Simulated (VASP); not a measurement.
# Zr3MoSeS (an interface model) in VASP: a series of runs

Zr3MoSeS (an interface model) is run at these levels: PBEsol; tasks: single point.

Program: VASP 6.6.1. These are calculated values, not measurements. Logs are shortened: lines on timing, memory, paths and dates and some standing lists are left out, and cuts for length are marked.

## Step 1: The cell of the first run

The cell holds layers of an interface, 6 atoms: a = 3.203 Å, b = 3.203 Å, c = 25.506 Å, α = 90.00°, β = 90.00°, γ = 120.00°.

## Step 2: Single point, PBEsol

The input, INCAR:

```
SYSTEM = Zr3MoSeS
ALGO = Normal
DIPOL = 0.5 0.5 0.488
EDIFF = 1E-6
ENCUT = 400
GGA = PS
GGA_COMPAT = .FALSE.
IDIPOL = 3
ISIF = 2
ISMEAR = 1
LASPH = .TRUE.
LCHARG = .TRUE.
LDIPOL = .TRUE.
LELF = .TRUE.
LREAL = .FALSE.
LVACPOTAV = .TRUE.
LVHAR = .TRUE.
LWAVE = .FALSE.
NBANDS = 40
NELM = 120
NELMDL = -8
PREC = Accurate
SIGMA = 0.1
```

The input, KPOINTS:

```
k-points
0
G
  8 8 1
  0 0 0
```

The input, POSCAR:

```
Zr3MoSeS
1.0
    3.2029171996      0.0000000000      0.0000000000
   -1.6014585998      2.7738076611      0.0000000000
    0.0000000000      0.0000000000     25.5060974235
Zr S Mo Se
3 1 1 1
Direct
    0.3333333333      0.6666666667      0.2744441803
    0.6666666667      0.3333333333      0.3681431723
    0.3333333333      0.6666666667      0.4712113266
    0.6666666667      0.3333333333      0.5398390230
    0.3333333333      0.6666666667      0.6039634589
    0.6666666667      0.3333333333      0.6700747725
```

Potentials or basis: VASP PAW PBE potentials, release 64 (Zr_sv, S, Mo_sv, Se).

The run is started by

```bash
$ cat potpaw_PBE.64/Zr_sv/POTCAR potpaw_PBE.64/S/POTCAR potpaw_PBE.64/Mo_sv/POTCAR potpaw_PBE.64/Se/POTCAR > POTCAR
$ mpirun -np 1 vasp_std > vasp.out
```

OUTCAR:

```text
SYSTEM = Zr3MoSeS
   EDIFF = 1E-6
   ENCUT = 400
   GGA = PS
   ISIF = 2
   ISMEAR = 1
   LASPH = .TRUE.
   LREAL = .FALSE.
   NELM = 120
   NELMDL = -8
   PREC = Accurate

 ion  position               nearest neighbor table
   1  0.333  0.667  0.274-   2 3.02   2 3.02   2 3.02
   2  0.667  0.333  0.368-   1 3.02   1 3.02   1 3.02   3 3.21   3 3.21   3 3.21
   3  0.333  0.667  0.471-   4 2.55   4 2.55   4 2.55   2 3.21   2 3.21   2 3.21   5 3.39
   4  0.667  0.333  0.540-   5 2.47   5 2.47   5 2.47   3 2.55   3 2.55   3 2.55
   5  0.333  0.667  0.604-   4 2.47   4 2.47   4 2.47   6 2.50   6 2.50   6 2.50   3 3.39
   6  0.667  0.333  0.670-   5 2.50   5 2.50   5 2.50

  LATTYP: Found a hexagonal cell.
 ALAT       =     3.2029171996
 C/A-ratio  =     7.9633958151

  Lattice vectors:

 A1 = (   3.2029171996,   0.0000000000,   0.0000000000)
 A2 = (  -1.6014585998,   2.7738076611,   0.0000000000)
 A3 = (   0.0000000000,   0.0000000000,  25.5060974235)

Analysis of symmetry for initial positions (statically):
=====================================================================
 Subroutine PRICEL returns:
 Original cell was already a primitive cell.

 Routine SETGRP: Setting up the symmetry group for a
 hexagonal supercell.

 Subroutine GETGRP returns: Found  6 space group operations
 (whereof  6 operations were pure point group operations)
 out of a pool of 24 trial point group operations.

The static configuration has the point symmetry C_3v.

Analysis of symmetry for dynamics (positions and initial velocities):
=====================================================================
 Subroutine PRICEL returns:
 Original cell was already a primitive cell.

 Routine SETGRP: Setting up the symmetry group for a
 hexagonal supercell.

 Subroutine GETGRP returns: Found  6 space group operations
 (whereof  6 operations were pure point group operations)
 out of a pool of 24 trial point group operations.

The dynamic configuration has the point symmetry C_3v.

 Subroutine INISYM returns: Found  6 space group operations
 (whereof  6 operations are pure point group operations),
 and found     1 'primitive' translations

----------------------------------------------------------------------------------------

                                     Primitive cell

  volume of cell :     226.6032

  direct lattice vectors                    reciprocal lattice vectors
     3.202917200  0.000000000  0.000000000     0.312215377  0.180257632  0.000000000
    -1.601458600  2.773807661  0.000000000     0.000000000  0.360515264  0.000000000
     0.000000000  0.000000000 25.506097424     0.000000000  0.000000000  0.039206311

  length of vectors
     3.202917200  3.202917200 25.506097424     0.360515264  0.360515264  0.039206311

  position of ions in fractional coordinates (direct lattice)
     0.333333333  0.666666667  0.274444180
     0.666666667  0.333333333  0.368143172
     0.333333333  0.666666667  0.471211327
     0.666666667  0.333333333  0.539839023
     0.333333333  0.666666667  0.603963459
     0.666666667  0.333333333  0.670074773

  ion indices of the primitive-cell ions
   primitive index   ion index
                 1           1
                 2           2
                 3           3
                 4           4
                 5           5
                 6           6

----------------------------------------------------------------------------------------

 KPOINTS: k-points

Automatic generation of k-mesh.
 Grid dimensions read from file:
 generate k-points for:    8    8    1

 Generating k-lattice:

  Cartesian coordinates                     Fractional coordinates (reciprocal lattice)
     0.039026922  0.022532204  0.000000000     0.125000000 -0.000000000  0.000000000
     0.000000000  0.045064408  0.000000000     0.000000000  0.125000000  0.000000000
     0.000000000  0.000000000  0.039206311     0.000000000  0.000000000  1.000000000

  Length of vectors
     0.045064408  0.045064408  0.039206311

  Shift w.r.t. Gamma in fractional coordinates (k-lattice)
     0.000000000  0.000000000  0.000000000

 Subroutine IBZKPT returns following result:
 ===========================================

 Found     10 irreducible k-points:

 Following reciprocal coordinates:
            Coordinates               Weight
  0.000000  0.000000  0.000000      1.000000
  0.125000  0.000000  0.000000      6.000000
  0.250000  0.000000  0.000000      6.000000
  0.375000  0.000000  0.000000      6.000000
  0.500000  0.000000  0.000000      3.000000
  0.125000  0.125000  0.000000      6.000000
  0.250000  0.125000  0.000000     12.000000
  0.375000  0.125000  0.000000     12.000000
  0.250000  0.250000  0.000000      6.000000
  0.375000  0.250000  0.000000      6.000000
   k-points           NKPTS =     10   k-points in BZ     NKDIM =     10   number of bands    NBANDS=     40
   number of dos      NEDOS =    301   number of ions     NIONS =      6
   total plane-waves  NPLWV =  96768
   dimension x,y,z NGX =    24 NGY =   24 NGZ =  168
   dimension x,y,z NGXF=    48 NGYF=   48 NGZF=  336
   ions per type =               3   1   1   1
   NGX,Y,Z   is equivalent  to a cutoff of  12.46, 12.46, 10.95 a.u.
   NGXF,Y,Z  is equivalent  to a cutoff of  24.91, 24.91, 21.90 a.u.
 SYSTEM =  Zr3MoSeS
   PREC   = accura    normal or accurate (medium, high low for compatibility)
   ISTART =      0    job   : 0-new  1-cont  2-samecut
   ICHARG =      2    charge: 1-file 2-atom 10-const
   ISPIN  =      1    spin polarized calculation?
   LNONCOLLINEAR =      F non collinear calculations
   LSORBIT =      F    spin-orbit coupling
   LASPH  =      T    aspherical Exc in radial PAW
   ENCUT  =  400.0 eV  29.40 Ry    5.42 a.u.   5.22  5.22 41.59*2*pi/ulx,y,z
   NELM   =    120;   NELMIN=  2; NELMDL= -8     # of ELM steps
   EDIFF  = 0.1E-05   stopping-criterion for ELM
   LREAL  =      F    real-space projection
   EDIFFG = 0.1E-04   stopping-criterion for IOM
   NSW    =      0    number of steps for IOM
   IBRION =     -1    ionic relax: 0-MD 1-quasi-New 2-CG
   NFREE  =      0    steps in history (QN), initial steepest desc. (CG)
   ISIF   =      2    stress and relaxation
   ISYM   =      2    0-nonsym 1-usesym 2-fastsym
   POTIM  = 0.5000    time-step for ionic-motion
   TEBEG  =    0.0;   TEEND  =   0.0 temperature during run
   PSTRESS=    0.0 pullay stress
   NELECT =      62.0000    total number of electrons
   NUPDOWN=      -1.0000    fix difference up-down
   EMIN   =  10.00;   EMAX   =-10.00  energy-range for DOS
   EFERMI =   0.00;   METHOD = LEGACY
   ISMEAR =     1;   SIGMA  =   0.10  broadening in eV -4-tet -1-fermi 0-gaus
   EFERMI_NEDOS =   21; number of points for ismear=-14 and -15
   IALGO  =     38    algorithm
   IMIX   =      4    mixing-type and parameters
     AMIX     =   0.40;   BMIX     =  1.00
     AMIX_MAG =   1.60;   BMIX_MAG =  1.00
  volume/ion in A,a.u.               =      37.77       254.87
  Fermi-wavevector in a.u.,A,eV,Ry     =   1.062796  2.008394 15.368270  1.129536
  Thomas-Fermi vector in A             =   2.198259
   LORBIT       =      0    0 simple, 1 ext, 2 COOP (PROOUT), +10 PAW based schemes
   GGA     = PS    functional components
   LHFCALC =     F    Hartree Fock is set to
   AEXX    =    0.0000 exact exchange contribution
   IVDW    =     0    specifies the selected vdW correction
   LEPSILON=     F    determine dielectric tensor
   LRPA    =     F    only Hartree local field effects (RPA)
 non-spin polarized calculation
 Methfessel and Paxton  Order N= 1 SIGMA  =   0.10
  energy-cutoff  :      400.00
  volume of cell :      226.60
 maximum number of plane-waves:      4143
 NGX is ok and might be reduce to    24
   NGX = 11   NGY = 11   NGZ = 83

 dipolmoment           0.000000      0.000000      0.575332 electrons x Angstroem

 number of electron      62.0000001 magnetization

 dipolmoment           0.000000      0.000000     -0.009153 electrons x Angstroem

 Free energy of the ion-electron system (eV)
  ---------------------------------------------------
  ext. energy  EPLUGINS =         0.00000000
  ---------------------------------------------------
  free energy    TOTEN  =       -49.23928428 eV

  energy without entropy =      -49.23748319  energy(sigma->0) =      -49.23868392

 E-fermi :   2.7991     XC(G=0):  -6.4918

 val. band max:        2.7959197607   @ k =   0.1250   0.1250   0.0000
 cond. band min:       2.8406224953   @ k =   0.2500   0.0000   0.0000
 fundamental gap:      0.0447027347
 Fermi energy:         2.7990724385

 k-point     1 :       0.0000    0.0000    0.0000
  band No.  band energies     occupation
      1     -58.9291      2.00000
      2     -46.0425      2.00000
      3     -45.7475      2.00000
      4     -45.5615      2.00000
      5     -33.2452      2.00000
      6     -32.8735      2.00000
[... 32 lines left out ...]
     39       4.4481     -0.00000
     40       4.9144      0.00000

 k-point     2 :       0.1250    0.0000    0.0000
  band No.  band energies     occupation
      1     -58.9239      2.00000
      2     -46.0274      2.00000
      3     -45.7322      2.00000
      4     -45.5496      2.00000
      5     -33.2345      2.00000
      6     -32.9263      2.00000
[... 32 lines left out ...]
     39       4.4840     -0.00000
     40       4.5575     -0.00000

 k-point     3 :       0.2500    0.0000    0.0000
  band No.  band energies     occupation
      1     -58.9116      2.00000
      2     -45.9909      2.00000
      3     -45.6949      2.00000
      4     -45.5210      2.00000
      5     -33.2087      2.00000
      6     -33.0517      2.00000
[... 32 lines left out ...]
     39       4.8976      0.00000
     40       4.9834      0.00000

 k-point     4 :       0.3750    0.0000    0.0000
  band No.  band energies     occupation
      1     -58.8992      2.00000
      2     -45.9540      2.00000
      3     -45.6571      2.00000
      4     -45.4923      2.00000
      5     -33.1829      2.00000
      6     -33.1747      2.00000
[... 32 lines left out ...]
     39       5.8767      0.00000
     40       5.8815      0.00000

 k-point     5 :       0.5000    0.0000    0.0000
  band No.  band energies     occupation
      1     -58.8941      2.00000
      2     -45.9386      2.00000
      3     -45.6413      2.00000
      4     -45.4804      2.00000
      5     -33.2250      2.00000
      6     -33.1719      2.00000
[... 32 lines left out ...]
     39       6.1910      0.00000
     40       6.3677      0.00000

 k-point     6 :       0.1250    0.1250    0.0000
  band No.  band energies     occupation
      1     -58.9152      2.00000
      2     -46.0016      2.00000
      3     -45.7059      2.00000
      4     -45.5293      2.00000
      5     -33.2163      2.00000
      6     -33.0095      2.00000
[... 32 lines left out ...]
     39       4.6420     -0.00000
     40       4.8659      0.00000

 k-point     7 :       0.2500    0.1250    0.0000
  band No.  band energies     occupation
      1     -58.9029      2.00000
      2     -45.9649      2.00000
      3     -45.6683      2.00000
      4     -45.5007      2.00000
      5     -33.1904      2.00000
      6     -33.1209      2.00000
[... 32 lines left out ...]
     39       5.1545      0.00000
     40       5.2368      0.00000

 k-point     8 :       0.3750    0.1250    0.0000
  band No.  band energies     occupation
      1     -58.8941      2.00000
      2     -45.9387      2.00000
      3     -45.6413      2.00000
      4     -45.4804      2.00000
      5     -33.1978      2.00000
      6     -33.1720      2.00000
[... 32 lines left out ...]
     39       5.7613      0.00000
     40       6.3135      0.00000

 k-point     9 :       0.2500    0.2500    0.0000
  band No.  band energies     occupation
      1     -58.8941      2.00000
      2     -45.9387      2.00000
      3     -45.6413      2.00000
      4     -45.4804      2.00000
      5     -33.1721      2.00000
      6     -33.1601      2.00000
[... 32 lines left out ...]
     39       5.4444      0.00000
     40       5.8294      0.00000

 k-point    10 :       0.3750    0.2500    0.0000
  band No.  band energies     occupation
      1     -58.8905      2.00000
      2     -45.9278      2.00000
      3     -45.6301      2.00000
      4     -45.4720      2.00000
      5     -33.1646      2.00000
      6     -33.1639      2.00000
[... 32 lines left out ...]
     39       5.8313      0.00000
     40       6.4241      0.00000

------------------------ aborting loop because EDIFF is reached ----------------------------------------

  FORCE on cell =-STRESS in cart. coord.  units (eV):
  Direction    XX          YY          ZZ          XY          YZ          ZX
  --------------------------------------------------------------------------------------
  -------------------------------------------------------------------------------------
  Total        1.4563394      1.4563394     -0.0706648      0.0000000      0.0000000      0.0000000
  in kB       10.2969144     10.2969144     -0.4996287      0.0000000      0.0000000      0.0000000
  external PRESSURE =       6.6980667 kB  Pullay stress =       0.0000000 kB

 VOLUME and BASIS-vectors are now :
 -----------------------------------------------------------------------------
  energy-cutoff  :      400.00
  volume of cell :      226.60
      direct lattice vectors                 reciprocal lattice vectors
     3.202917200  0.000000000  0.000000000     0.312215377  0.180257632  0.000000000
    -1.601458600  2.773807661  0.000000000     0.000000000  0.360515264  0.000000000
     0.000000000  0.000000000 25.506097424     0.000000000  0.000000000  0.039206311

 POSITION                                       TOTAL-FORCE (eV/Angst)
 -----------------------------------------------------------------------------------
     -0.00000      1.84921      7.00000         0.000000     -0.000000      0.007441
      1.60146      0.92460      9.38990        -0.000000     -0.000000      0.003173
     -0.00000      1.84921     12.01876        -0.000000     -0.000000     -0.019673
      1.60146      0.92460     13.76919         0.000000     -0.000000     -0.076512
     -0.00000      1.84921     15.40475        -0.000000      0.000000      0.056856
      1.60146      0.92460     17.09099         0.000000     -0.000000      0.028715
 -----------------------------------------------------------------------------------
    total drift:                                0.000001     -0.000000      0.000521

  FREE ENERGIE OF THE ION-ELECTRON SYSTEM (eV)
  ---------------------------------------------------
  free  energy   TOTEN  =       -49.2392842827 eV

  energy  without entropy=      -49.2374831925  energy(sigma->0) =      -49.23868392

 vacuum level on the upper side and lower side of the slab         6.972         7.158
```

Run time: 3.2 min. Hardware: 1 thread of Intel Xeon 8481C, shared host; peak memory 0.33 GiB.

What came out:

```yaml
Free_energy: -49.2393 eV
Largest_force: 0.077 eV/Å
Band_gap_on_the_k_mesh: zero (bands 31 and 32 overlap by 0.58 eV)
```

Forces in eV/Å, atoms in the order of the input:
```
Zr   0.000  0.000  0.007
Zr   0.000  0.000  0.003
Zr   0.000  0.000 -0.020
S    0.000  0.000 -0.077
Mo   0.000  0.000  0.057
Se   0.000  0.000  0.029
```

Levels at points of the mesh, in eV from the Fermi level:
```tsv
k point	band 29	band 30	band 31	band 32	band 33	band 34
(0.00, 0.00, 0.00)	-0.38	-0.38	-0.06	0.57	0.76	0.76
(0.50, 0.00, 0.00)	-1.55	-0.65	0.40	0.81	1.15	1.17
```

Caveat: the PAW data sets were made with another functional, which shifts forces and pressure a little.

## Step 3: Single point, PBEsol

The input, INCAR:

```
PREC = Accurate
ENCUT = 400
EDIFF = 1E-6
ISMEAR = 1
SIGMA = 0.1
LREAL = False
LASPH = True
NELM = 120
ALGO = Normal
ISIF = 2
LWAVE = False
LCHARG = False
LDIPOL = True
IDIPOL = 3
DIPOL = 0.5 0.5 0.487
GGA = PS
NBANDS = 40
GGA_COMPAT = False
NELMDL = -8
```

The input, KPOINTS:

```
regular mesh
0
Gamma
  12 12 1
```

The input, POSCAR:

```
Zr3MoSeS
1.0
    3.2029171996      0.0000000000      0.0000000000
   -1.6014585998      2.7738076611      0.0000000000
    0.0000000000      0.0000000000     25.5060974235
Zr S Mo Se
3 1 1 1
Direct
    0.3333333333      0.6666666667      0.2744441803
    0.6666666667      0.3333333333      0.3677391024
    0.3333333333      0.6666666667      0.4705303671
    0.6666666667      0.3333333333      0.5390549371
    0.3333333333      0.6666666667      0.6035738918
    0.6666666667      0.3333333333      0.6695367955
```

Potentials or basis: VASP PAW PBE potentials, release 64 (Zr_sv, S, Mo_sv, Se).

The run is started by

```bash
$ cat potpaw_PBE.64/Zr_sv/POTCAR potpaw_PBE.64/S/POTCAR potpaw_PBE.64/Mo_sv/POTCAR potpaw_PBE.64/Se/POTCAR > POTCAR
$ mpirun -np 1 vasp_std > vasp.out
```

Wall time 5.6 min (1 thread of Intel Xeon 8481C, shared host); peak memory 0.37 GiB.

It converged, with:

```yaml
Free_energy: -49.2477 eV
Largest_force: 0.052 eV/Å
Band_gap_on_the_k_mesh: zero (bands 31 and 32 overlap by 0.82 eV)
```

Forces on the atoms (eV/Å):
```
Zr   0.000  0.000 -0.010
Zr   0.000  0.000  0.005
Zr   0.000  0.000 -0.020
S    0.000  0.000 -0.021
Mo   0.000  0.000 -0.006
Se   0.000  0.000  0.052
```

Levels at points of the mesh, in eV from the Fermi level:
```
           k point  band 28  band 29  band 30  band 31  band 32  band 33  band 34  band 35
(0.00, 0.00, 0.00)    -0.99    -0.41    -0.41    -0.06     0.59     0.78     0.78     1.15
(0.50, 0.00, 0.00)    -1.87    -1.54    -0.61     0.43     0.81     1.15     1.18     1.35
```

Caveat: the PAW data sets were made with another functional, which shifts forces and pressure a little.

The gap in the log of VASP goes by the Fermi energy; the results here count the filled bands.